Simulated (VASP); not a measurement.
# Ta12HCN in VASP: a series of runs, part 2 of 2

VASP 6.6.1. The steps go on from the part before.

## (3) Single point, PBE

The input, INCAR:

```
SYSTEM = Ta12HCN
PREC     = Accurate       ! precision mode
ENCUT    = 520            ! plane-wave cutoff, eV
EDIFF    = 1E-7           ! SCF threshold, eV
ISMEAR   = -1             ! smearing method
SIGMA    = 0.05           ! smearing width, eV
LREAL    = Auto         
LASPH    = .True.         ! aspherical terms in the spheres
NELM     = 60             ! most SCF steps
ALGO     = Normal         ! electronic algorithm
ISIF     = 2              ! what is computed and relaxed
LWAVE    = .False.        ! write WAVECAR
LCHARG   = .False.        ! write CHGCAR
LDIPOL   = .True.       
IDIPOL   = 3            
DIPOL    = 0.5 0.5 0.467
GGA      = PE             ! functional
NBANDS   = 84             ! bands
```

The input, KPOINTS:

```
Automatic mesh
0
Gamma
  5 5 1
  0 0 0
```

The input, POSCAR:

```
Ta12HCN
1.0
    5.7202017150      0.0000000000      0.0000000000
   -1.9067339050      5.3930578966      0.0000000000
    0.0000000000      0.0000000000     24.8861251426
Ta C N H
12 1 1 1
Direct
    0.2500000000      0.2500000000      0.3214642679
    0.2500000000      0.7500000000      0.3214642679
    0.7500000000      0.2500000000      0.3214642679
    0.7500000000      0.7500000000      0.3214642679
    0.5000000000      0.5000000000      0.4153022020
    0.5000000000      0.0000000000      0.4153022020
    0.0000000000      0.5000000000      0.4153022020
    0.0000000000      0.0000000000      0.4153022020
    0.7500000000      0.7500000000      0.5091401361
    0.7500000000      0.2500000000      0.5091401361
    0.2500000000      0.7500000000      0.5091401361
    0.2500000000      0.2500000000      0.5091401361
    0.2500000000      0.2500000000      0.6729703820
    0.2500000000      0.2500000000      0.6264745939
    0.2500000000      0.2500000000      0.7155041229
```

Potentials or basis: VASP PAW PBE potentials, release 64 (Ta_pv, C, N, H).

Run with:

```sh
> cat potpaw_PBE.64/Ta_pv/POTCAR potpaw_PBE.64/C/POTCAR potpaw_PBE.64/N/POTCAR potpaw_PBE.64/H/POTCAR > POTCAR
> mpirun -np 1 vasp_std > vasp.out
```

OUTCAR:

```text
SYSTEM = Ta12HCN
   PREC = Accurate
   ENCUT = 520
   EDIFF = 1E-7
   ISMEAR = -1
   LREAL = Auto
   LASPH = .True.
   NELM = 60
   ISIF = 2
   GGA = PE

 ion  position               nearest neighbor table
   1  0.250  0.250  0.321-   5 2.86   8 2.86   3 2.86   3 2.86   2 2.86   2 2.86   7 3.30   6 3.30
                             4 3.30   4 3.30
   2  0.250  0.750  0.321-   6 2.86   7 2.86   4 2.86   4 2.86   1 2.86   1 2.86   5 3.30   8 3.30
                             3 3.30   3 3.30
   3  0.750  0.250  0.321-   6 2.86   7 2.86   1 2.86   1 2.86   4 2.86   4 2.86   5 3.30   8 3.30
                             2 3.30   2 3.30
   4  0.750  0.750  0.321-   5 2.86   8 2.86   2 2.86   2 2.86   3 2.86   3 2.86   7 3.30   6 3.30
                             1 3.30   1 3.30
   5  0.500  0.500  0.415-   1 2.86   4 2.86   9 2.86  12 2.86   7 2.86   7 2.86   6 2.86   6 2.86
                            11 3.30   2 3.30   3 3.30  10 3.30   8 3.30   8 3.30
   6  0.500  0.000  0.415-   2 2.86   3 2.86  10 2.86  11 2.86   8 2.86   8 2.86   5 2.86   5 2.86
                             4 3.30  12 3.30   9 3.30   1 3.30   7 3.30   7 3.30
   7  0.000  0.500  0.415-   2 2.86   3 2.86  10 2.86  11 2.86   5 2.86   5 2.86   8 2.86   8 2.86
                             4 3.30  12 3.30   9 3.30   1 3.30   6 3.30   6 3.30
[... 1005 lines left out ...]
  Total      -14.2937002    -13.9503622     -5.8044710      0.4855532      0.0000000      0.0000000
  in kB      -29.8298826    -29.1133619    -12.1134966      1.0133133      0.0000000      0.0000000
  external PRESSURE =     -23.6855803 kB  Pullay stress =       0.0000000 kB

 VOLUME and BASIS-vectors are now :
 -----------------------------------------------------------------------------
  energy-cutoff  :      520.00
  volume of cell :      767.72
      direct lattice vectors                 reciprocal lattice vectors
     5.720201715  0.000000000  0.000000000     0.174819010  0.061807854  0.000000000
    -1.906733905  5.393057897  0.000000000     0.000000000  0.185423561  0.000000000
     0.000000000  0.000000000 24.886125143     0.000000000  0.000000000  0.040183033

 POSITION                                       TOTAL-FORCE (eV/Angst)
 -----------------------------------------------------------------------------------
      0.95337      1.34826      8.00000        -0.000000     -0.000000      0.323449
      0.00000      4.04479      8.00000         0.000000     -0.000000      0.340379
      3.81347      1.34826      8.00000         0.000000     -0.000000      0.340379
      2.86010      4.04479      8.00000        -0.000000     -0.000000      0.275513
      1.90673      2.69653     10.33526         0.015231      0.021540     -0.049461
      2.86010      0.00000     10.33526        -0.022013      0.015565      0.026134
     -0.95337      2.69653     10.33526         0.022013     -0.015565      0.026134
      0.00000      0.00000     10.33526        -0.015231     -0.021540     -0.049461
      2.86010      4.04479     12.67053         0.000000     -0.000000     -0.462010
      3.81347      1.34826     12.67053         0.000000     -0.000000     -0.480370
      0.00000      4.04479     12.67053         0.000000     -0.000000     -0.480370
      0.95337      1.34826     12.67053         0.000000     -0.000000      0.563251
      0.95337      1.34826     16.74763        -0.000000     -0.000000      0.064074
      0.95337      1.34826     15.59053         0.000000     -0.000000     -0.987325
      0.95337      1.34826     17.80613         0.000000     -0.000000      0.549685
 -----------------------------------------------------------------------------------
    total drift:                                0.000000      0.000000     -0.025192

  FREE ENERGIE OF THE ION-ELECTRON SYSTEM (eV)
  ---------------------------------------------------
  free  energy   TOTEN  =      -152.3897778216 eV

  energy  without entropy=     -152.2742383788  energy(sigma->0) =     -152.33200810

 vacuum level on the upper side and lower side of the slab         1.005         4.290
```

stdout:

```text
POSCAR found type information on POSCAR TaC N H
 POSCAR found :  4 types and      15 ions
 scaLAPACK will be used
 LDA part: xc-table for (Slater+PW92), standard interpolation
 POSCAR, INCAR and KPOINTS ok, starting setup
 FFT: planning ... GRIDC
 FFT: planning ... GRID_SOFT
 FFT: planning ... GRID
 WAVECAR not read
 entering main loop
```

Wall time 22 min (1 thread of Intel Xeon 6975P-C (Granite Rapids), shared host); peak memory 1.1 GiB.

What came out:

* Free energy: -152.3898 eV
* Largest force: 0.987 eV/Å
* Band gap on the k mesh: zero (bands 71 and 72 overlap by 0.74 eV)

Forces in eV/Å, atoms in the order of the input:
```
Ta   0.000  0.000  0.323
Ta   0.000  0.000  0.340
Ta   0.000  0.000  0.340
Ta   0.000  0.000  0.276
Ta   0.015  0.022 -0.049
Ta  -0.022  0.016  0.026
Ta   0.022 -0.016  0.026
Ta  -0.015 -0.022 -0.049
Ta   0.000  0.000 -0.462
Ta   0.000  0.000 -0.480
Ta   0.000  0.000 -0.480
Ta   0.000  0.000  0.563
C    0.000  0.000  0.064
N    0.000  0.000 -0.987
H    0.000  0.000  0.550
```

Caveat: spin-orbit coupling is left out, which moves the levels of the heavy elements.
